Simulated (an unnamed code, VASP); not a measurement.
## CdTeH2: VASP beside the unnamed code

```xyz
4
Lattice="4.6795 0.0000 0.0000 -2.3398 4.0526 0.0000 0.0000 0.0000 18.5299" Properties=species:S:1:pos:R:3 pbc="T T T"
Cd    0.0000    2.7017    4.5299
Te    2.3398    1.3509    4.0000
H    -0.5114    0.2953    4.9799
H     0.5114   -0.2953    4.9799
```

Alike in both runs: task single point; functional PBE; dispersion D3(BJ); k mesh 6 × 6 × 1; occupations gaussian, width 0.05 eV; no spin polarisation.

|  | VASP | unnamed code |
| --- | --- | --- |
| version | VASP 6.6.1 | unnamed code |
| potentials or method | VASP PAW PBE potentials, release 64 (Cd, Te, H), cutoff 400 eV | scalar-relativistic, plane waves, PAW |
| valence electrons in the cell | 20 | 38 |

The unnamed code gave:

- gap on the k mesh at the Fermi level (eV): 1.27
- least direct gap on the mesh (eV): 2.11
- rms of the force components (eV/Å): 1.441

Task: Which values does VASP return?

Result: gap on the k mesh at the Fermi level (eV): 1.26; least direct gap on the mesh (eV): 2.10; rms of the force components (eV/Å): 1.448.

Atom by atom the forces differ by 0.008 eV/Å (rms over components). VASP's potentials hold 20 valence electrons a cell and the unnamed code's 38, so a difference there can come from the potentials and not from the codes.

Spin-orbit coupling is off throughout.

Time and hardware:

|  | VASP | unnamed code |
| --- | --- | --- |
| wall time | not given | 11 s |
| run on | 1 core | 1 thread |
| processor | Intel Xeon Platinum 8488C (Sapphire Rapids) | Intel Xeon Platinum 8259CL (Skylake/Cascade Lake) |
| launch command | `mpirun -np 1 vasp_std > vasp.out` | `dft run input.yaml --threads 1 --pin off --max-ram 3072MiB --backend cpu --events-out ev --progress --plain --runs-dir out` |

Each run was timed once on a host shared with other jobs, which can slow it. A run may also have computed things that aren't shown. The unnamed code was a development build.
